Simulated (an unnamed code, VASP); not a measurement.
H: VASP beside the unnamed code

Contents of INCAR:

```
PREC = Accurate ; ENCUT = 500
EDIFF = 1E-7 ; ISMEAR = 0
SIGMA = 0.1 ; LREAL = False
LASPH = True ; NELM = 120
ALGO = Normal ; ISIF = 3
LWAVE = False ; LCHARG = False
GGA = PE ; IBRION = 2
NSW = 90 ; EDIFFG = -0.04
GGA_COMPAT = False ; NELMIN = 4
```

KPOINTS

```
regular mesh
0
Gamma
  8 8 8
```

File POSCAR:

```
H
1.0
    0.0000000000      1.7206578369      1.7206578369
    1.7206578369      0.0000000000      1.7206578369
    1.7206578369      1.7206578369      0.0000000000
H
1
Direct
    0.0000000000      0.0000000000      0.0000000000
```

Input for the unnamed code:

```yaml
crystal:
  lattice:
    - [0.0, 1.7206578369, 1.7206578369]
    - [1.7206578369, 0.0, 1.7206578369]
    - [1.7206578369, 1.7206578369, 0.0]
  atoms:
    - { symbol: H, position: [0.0, 0.0, 0.0] }
basis:
  ecutwfc: 420
kpoints:
  mp_grid: { grid: [8, 8, 8] }
hamiltonian:
  xc: pbe
scf:
  occupations: { method: gaussian, width: 0.1 }
  lower_state_search: "off"
output:
  forces: true
  stress: true
  eigenvalues: true
relax:
  adjacent_minimum: "off"
  f_tol: 0.04
  max_steps: 70
  cell: { stress_tol: 0.4 }
```

Alike in both runs: task relaxation of cell and atoms; functional PBE; k mesh 8 × 8 × 8; occupations gaussian, width 0.1 eV; no spin polarisation.

|  | VASP | unnamed code |
| --- | --- | --- |
| version | VASP 6.6.1 | unnamed code |
| potentials or method | VASP PAW PBE potentials, release 64 (H), cutoff 500 eV | scalar-relativistic, plane waves, PAW |
| valence electrons in the cell | 1 | 1 |

```csv
,VASP,unnamed code,unnamed code less VASP
"gap on the k mesh at the Fermi level, each at its own relaxed structure (eV)",none,none,-
relaxed volume (Å³/atom),2.99,2.98,-0.007
relaxed cell length with the largest relative difference (Å),1.616,1.615,-0.0013
```

A gap of «none» marks a metal or a gap that the smearing closes.

The k mesh is coarse, so the values compare programs but aren't converged. Noted on VASP's run: the volume moved by over 15 %.
